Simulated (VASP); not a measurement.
# CN2O (P1) in VASP: a series of runs, part 2 of 3

VASP 6.6.1. Earlier steps stand in the parts before.

### 3 Single point, PBE+D3(BJ)

Contents of INCAR:

```
SYSTEM = CN2O
PREC = Accurate ; ENCUT = 520
EDIFF = 1E-7 ; ISMEAR = -1
SIGMA = 0.1034 ; LREAL = Auto
LASPH = .True. ; NELM = 60
ALGO = Normal ; ISIF = 2
LWAVE = .False. ; LCHARG = .False.
GGA = PE ; IVDW = 12
NBANDS = 54
```

Contents of KPOINTS:

```
Automatic mesh
0
Gamma
  2 2 2
  0.5 0.5 0.5
```

Contents of POSCAR:

```
CN2O
1.0
    4.5026497556     -4.5026497556      0.0000000000
    4.5026497556      4.5026497556      0.0000000000
    0.0000000000      0.0000000000      6.4030879809
C N O
4 8 4
Direct
    0.4598395639     -0.1856625644      0.5315964750
    0.1415048992      1.0225327862      0.7502358260
    0.4417097949      0.3673353669      0.3974576029
    0.9660750305      0.6603741489      0.5900349974
    0.2896058034     -0.0282272677      0.1791576195
    0.1393402850      0.5258493617     -0.0905619291
    0.8113585773      0.4389531958      0.1791682394
    0.6371497131      1.3578662192      0.8446077918
    0.3018077296      0.6022617008     -0.0618367265
    0.1117099991      0.0066032229      0.1376788828
    0.6424146130      1.1793933102      0.8382695999
    0.8786099774      0.3345656628      0.2974438280
    0.5297224145     -0.2465773623      0.6788487075
    0.0997195039      1.1877259592      0.7098774862
    0.3065734789      0.4739240482      0.3486992537
    0.9910576532      0.7494057240      0.4354461485
```

Potentials or basis: VASP PAW PBE potentials, release 64 (C, N, O).

Run with:

```
$ cat potpaw_PBE.64/C/POTCAR potpaw_PBE.64/N/POTCAR potpaw_PBE.64/O/POTCAR > POTCAR
$ mpirun -np 1 vasp_std > vasp.out
```

OUTCAR:

```text
SYSTEM = CN2O
   PREC = Accurate
   ENCUT = 520
   EDIFF = 1E-7
   ISMEAR = -1
   LREAL = Auto
   LASPH = .True.
   NELM = 60
   ISIF = 2
   GGA = PE
   IVDW = 12
 IVDW          = 12

 ion  position               nearest neighbor table
   1  0.460  0.814  0.532-  13 1.11
   2  0.142  0.023  0.750-  14 1.12
   3  0.442  0.367  0.397-  15 1.14
   4  0.966  0.660  0.590-  16 1.15
   5  0.290  0.972  0.179-  10 1.18
   6  0.139  0.526  0.909-   9 1.16
[... 8 lines left out ...]
  15  0.307  0.474  0.349-   3 1.14
  16  0.991  0.749  0.435-   4 1.15

  LATTYP: Found a simple tetragonal cell.
 ALAT       =     6.3677083510
 C/A-ratio  =     1.0055561009

  Lattice vectors:

 A1 = (   4.5026497556,  -4.5026497556,   0.0000000000)
 A2 = (   4.5026497556,   4.5026497556,   0.0000000000)
 A3 = (   0.0000000000,   0.0000000000,   6.4030879809)

Analysis of symmetry for initial positions (statically):
=====================================================================
 Subroutine PRICEL returns:
 Original cell was already a primitive cell.

 Routine SETGRP: Setting up the symmetry group for a
 simple tetragonal supercell.

 Subroutine GETGRP returns: Found  1 space group operations
 (whereof  1 operations were pure point group operations)
 out of a pool of 16 trial point group operations.

The static configuration has the point symmetry C_1 .

Analysis of symmetry for dynamics (positions and initial velocities):
=====================================================================
 Subroutine PRICEL returns:
 Original cell was already a primitive cell.

 Routine SETGRP: Setting up the symmetry group for a
 simple tetragonal supercell.

 Subroutine GETGRP returns: Found  1 space group operations
 (whereof  1 operations were pure point group operations)
 out of a pool of 16 trial point group operations.

The dynamic configuration has the point symmetry C_1 .

 Subroutine INISYM returns: Found  1 space group operations
 (whereof  1 operations are pure point group operations),
 and found     1 'primitive' translations

----------------------------------------------------------------------------------------

                                     Primitive cell

  volume of cell :     259.6306

  direct lattice vectors                    reciprocal lattice vectors
     4.502649756 -4.502649756  0.000000000     0.111045724 -0.111045724  0.000000000
     4.502649756  4.502649756  0.000000000     0.111045724  0.111045724  0.000000000
     0.000000000  0.000000000  6.403087981     0.000000000  0.000000000  0.156174646

  length of vectors
     6.367708351  6.367708351  6.403087981     0.157042368  0.157042368  0.156174646

  position of ions in fractional coordinates (direct lattice)
     0.459839564  0.814337436  0.531596475
     0.141504899  0.022532786  0.750235826
     0.441709795  0.367335367  0.397457603
     0.966075031  0.660374149  0.590034997
     0.289605803  0.971772732  0.179157620
[... 46 lines left out ...]
  Length of vectors
     0.078521184  0.078521184  0.078087323

  Shift w.r.t. Gamma in fractional coordinates (k-lattice)
     0.500000000  0.500000000  0.500000000

 Subroutine IBZKPT returns following result:
 ===========================================

 Found      4 irreducible k-points:

 Following reciprocal coordinates:
            Coordinates               Weight
  0.250000  0.250000  0.250000      2.000000
 -0.250000  0.250000  0.250000      2.000000
 -0.250000 -0.250000  0.250000      2.000000
  0.250000 -0.250000  0.250000      2.000000
   k-points           NKPTS =      4   k-points in BZ     NKDIM =      4   number of bands    NBANDS=     54
   number of dos      NEDOS =    301   number of ions     NIONS =     16
   total plane-waves  NPLWV = 110592
   dimension x,y,z NGX =    48 NGY =   48 NGZ =   48
   dimension x,y,z NGXF=    96 NGYF=   96 NGZF=   96
   ions per type =               4   8   4
   NGX,Y,Z   is equivalent  to a cutoff of  12.53, 12.53, 12.46 a.u.
   NGXF,Y,Z  is equivalent  to a cutoff of  25.06, 25.06, 24.92 a.u.
 SYSTEM =  CN2O
   PREC   = accura    normal or accurate (medium, high low for compatibility)
   ISTART =      0    job   : 0-new  1-cont  2-samecut
   ICHARG =      2    charge: 1-file 2-atom 10-const
   ISPIN  =      1    spin polarized calculation?
   LNONCOLLINEAR =      F non collinear calculations
   LSORBIT =      F    spin-orbit coupling
   LASPH  =      T    aspherical Exc in radial PAW
   ENCUT  =  520.0 eV  38.22 Ry    6.18 a.u.  11.84 11.84 11.91*2*pi/ulx,y,z
   NELM   =     60;   NELMIN=  2; NELMDL= -5     # of ELM steps
   EDIFF  = 0.1E-06   stopping-criterion for ELM
   LREAL  =      T    real-space projection
   EDIFFG = 0.1E-05   stopping-criterion for IOM
   NSW    =      0    number of steps for IOM
   IBRION =     -1    ionic relax: 0-MD 1-quasi-New 2-CG
   NFREE  =      0    steps in history (QN), initial steepest desc. (CG)
   ISIF   =      2    stress and relaxation
   ISYM   =      2    0-nonsym 1-usesym 2-fastsym
   POTIM  = 0.5000    time-step for ionic-motion
   TEBEG  =    0.0;   TEEND  =   0.0 temperature during run
   PSTRESS=    0.0 pullay stress
   NELECT =      80.0000    total number of electrons
   NUPDOWN=      -1.0000    fix difference up-down
   EMIN   =  10.00;   EMAX   =-10.00  energy-range for DOS
   EFERMI =   0.00;   METHOD = LEGACY
   ISMEAR =    -1;   SIGMA  =   0.10  broadening in eV -4-tet -1-fermi 0-gaus
   EFERMI_NEDOS =   21; number of points for ismear=-14 and -15
   IALGO  =     38    algorithm
   IMIX   =      4    mixing-type and parameters
     AMIX     =   0.40;   BMIX     =  1.00
     AMIX_MAG =   1.60;   BMIX_MAG =  1.00
  volume/ion in A,a.u.               =      16.23       109.50
  Fermi-wavevector in a.u.,A,eV,Ry     =   1.105740  2.089545 16.635302  1.222660
  Thomas-Fermi vector in A             =   2.242231
   LORBIT       =      0    0 simple, 1 ext, 2 COOP (PROOUT), +10 PAW based schemes
   GGA     = PE    functional components
   LHFCALC =     F    Hartree Fock is set to
   AEXX    =    0.0000 exact exchange contribution
   IVDW    =    12    specifies the selected vdW correction
   LEPSILON=     F    determine dielectric tensor
   LRPA    =     F    only Hartree local field effects (RPA)
 non-spin polarized calculation
  energy-cutoff  :      520.00
  volume of cell :      259.63
 maximum number of plane-waves:      7001
   NGX = 23   NGY = 23   NGZ = 23

 number of electron      80.0000001 magnetization

 Free energy of the ion-electron system (eV)
  ---------------------------------------------------
  ext. energy  EPLUGINS =         0.00000000
  ---------------------------------------------------
  free energy    TOTEN  =      -122.33656253 eV

  energy without entropy =     -122.33656253  energy(sigma->0) =     -122.33656253

 E-fermi :  -0.7575     XC(G=0):  -7.6873

 val. band max:       -3.1202216783   @ k =   0.2500  -0.2500   0.2500
 cond. band min:       1.5756353300   @ k =  -0.2500   0.2500   0.2500
 fundamental gap:      4.6958570083
 Fermi energy:        -0.7574666570

 k-point     1 :       0.2500    0.2500    0.2500
  band No.  band energies     occupation
      1     -24.8163      2.00000
      2     -24.7468      2.00000
      3     -24.6016      2.00000
      4     -24.2030      2.00000
      5     -23.5546      2.00000
      6     -22.8292      2.00000
[... 209 lines left out ...]
     51       3.2503      0.00000
     52       3.4384      0.00000
 [bands above 52 left out]

------------------------ aborting loop because EDIFF is reached ----------------------------------------

 Edisp (eV)   -1.40926

 E8    (eV) :    -0.3690

  FORCE on cell =-STRESS in cart. coord.  units (eV):
  Direction    XX          YY          ZZ          XY          YZ          ZX
  --------------------------------------------------------------------------------------
  -------------------------------------------------------------------------------------
  Total      -1.63396     3.72832    13.91474     6.37812    -2.11926    -1.45238
  in kB     -10.08317    23.00743    85.86770    39.35930   -13.07792    -8.96261
  external pressure =       32.93 kB  Pullay stress =        0.00 kB

 VOLUME and BASIS-vectors are now :
 -----------------------------------------------------------------------------
  energy-cutoff  :      520.00
  volume of cell :      259.63
      direct lattice vectors                 reciprocal lattice vectors
     4.502649756 -4.502649756  0.000000000     0.111045724 -0.111045724  0.000000000
     4.502649756  4.502649756  0.000000000     0.111045724  0.111045724  0.000000000
     0.000000000  0.000000000  6.403087981     0.000000000  0.000000000  0.156174646

 POSITION                                       TOTAL-FORCE (eV/Angst)
 -----------------------------------------------------------------------------------
      5.73717      1.59618      3.40386         0.271863      2.052725     -2.836153
      0.73860     -0.53569      4.80383        -1.641079     -2.708110      0.485143
      3.64285     -0.33488      2.54496        -0.426894     -0.274052      0.204287
      7.32333     -1.37646      3.77805         0.271098      0.741363     -1.165932
      5.67955      3.07156      1.14716        -4.067106      6.727950     -2.067183
      2.99512      1.74031      5.82321         5.332520     -2.055180      1.433426
[... 8 lines left out ...]
      3.51431      0.75352      2.23275        -0.158509     -0.020803     -0.152899
      7.83670     -1.08807      2.78820        -0.567110     -0.048638      0.995004
 -----------------------------------------------------------------------------------
    total drift:                                0.009074     -0.009129      0.002083

  FREE ENERGIE OF THE ION-ELECTRON SYSTEM (eV)
  ---------------------------------------------------
  free  energy   TOTEN  =      -123.7458175734 eV

  energy  without entropy=     -123.7458175720  energy(sigma->0) =     -123.74581757
```

Wall time 87 s (1 thread of Intel Xeon Platinum 8124M at 3.00GHz (Skylake/Cascade Lake), shared host); peak memory 0.33 GiB.

What came out:

| Property | Result |
| --- | --- |
| Free energy | -123.7458 eV |
| Pressure | 3.3 GPa |
| Largest force | 8.181 eV/Å |
| Band gap on the k mesh | 4.70 eV |
| Dispersion energy per atom | -0.088 eV |

Forces in eV/Å, atoms in the order of the input:
```
C    0.272  2.053 -2.836
C   -1.641 -2.708  0.485
C   -0.427 -0.274  0.204
C    0.271  0.741 -1.166
N   -4.067  6.728 -2.067
N    5.333 -2.055  1.433
N    0.678  1.943 -1.519
N   -2.595 -2.638 -0.581
N   -5.498  1.960 -0.433
N    4.452 -6.563  2.011
N    2.230  2.424  0.122
N   -0.549 -2.135  1.853
O    0.683 -2.191  2.787
O    1.584  2.785 -1.135
O   -0.159 -0.021 -0.153
O   -0.567 -0.049  0.995
```

Caveat: the standard files for N, O and F lose accuracy on very short bonds; the stress differs along the axes, from -1 to 9 GPa; the atoms stand as in a frame of molecular dynamics; a shifted mesh leaves out Γ, where band edges can lie; forces of over 1 eV/Å act on the atoms, so gaps and moduli don't describe the material at rest. A k mesh can miss the band edges.

(Continued in part 3 of 3.)
